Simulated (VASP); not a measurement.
Al3Cl: single point with PBE

The system is Al3Cl.

```
Al Cl
1.0
     5.14956    0.00000    0.00000
     0.00000    5.14956    0.00000
     0.00000    0.00000    5.14811
Al Cl
3 1
Direct
  0.00000 0.50000 0.50805
  0.50000 0.00000 0.49195
  0.00000 0.00000 0.50000
  0.00000 0.00000 0.00000
```

The cell was generated, and may not be a known phase.

- Program: VASP 6.6.1
- Task: single point
- Functional: PBE
- Potentials or basis: VASP PAW PBE potentials, release 64 (Al, Cl)
- Cutoff: 500 eV
- k mesh: 4 × 4 × 5
- Occupations: gaussian, width 0.2 eV
- Spin: no spin polarisation
- Dipole correction: no
- Further INCAR settings: ALGO = Normal; EDIFF = 1e-06; NBANDS = 16

```json
{"Pressure": "-0.2 GPa", "Largest force": "0.030 eV/Å", "Band gap on the k mesh": "zero (bands 8 and 9 overlap by 0.76 eV)"}
```

Forces in eV/Å, atoms in the order of the input:
```
Al   0.000  0.000 -0.030
Al   0.000  0.000  0.030
Al   0.000  0.000  0.000
Cl   0.000  0.000  0.000
```

Stress tensor (GPa, compression positive):
```
-0.34  0.00  0.00
 0.00 -0.34  0.00
 0.00  0.00  0.08
```

Levels at points of the mesh, in eV from the Fermi level:
```
           k point  band 4  band 5  band 6  band 7  band 8  band 9  band 10  band 11  band 12  band 13
(0.00, 0.00, 0.00)   -4.38   -4.38   -2.88   -1.41   -1.41   -0.40     1.27     3.09     3.21     3.21
(0.50, 0.00, 0.00)   -5.74   -4.31   -3.22   -1.27   -1.03    0.79     0.99     1.48     2.08     3.92
(0.50, 0.50, 0.00)   -5.68   -5.40   -3.10   -3.10   -1.65    1.25     1.25     3.07     4.43     4.43
```

Run time: 48 s on 1 thread of Intel(R) Xeon(R) Processor (Emerald Rapids), on a shared host, peak memory 0.24 GiB.
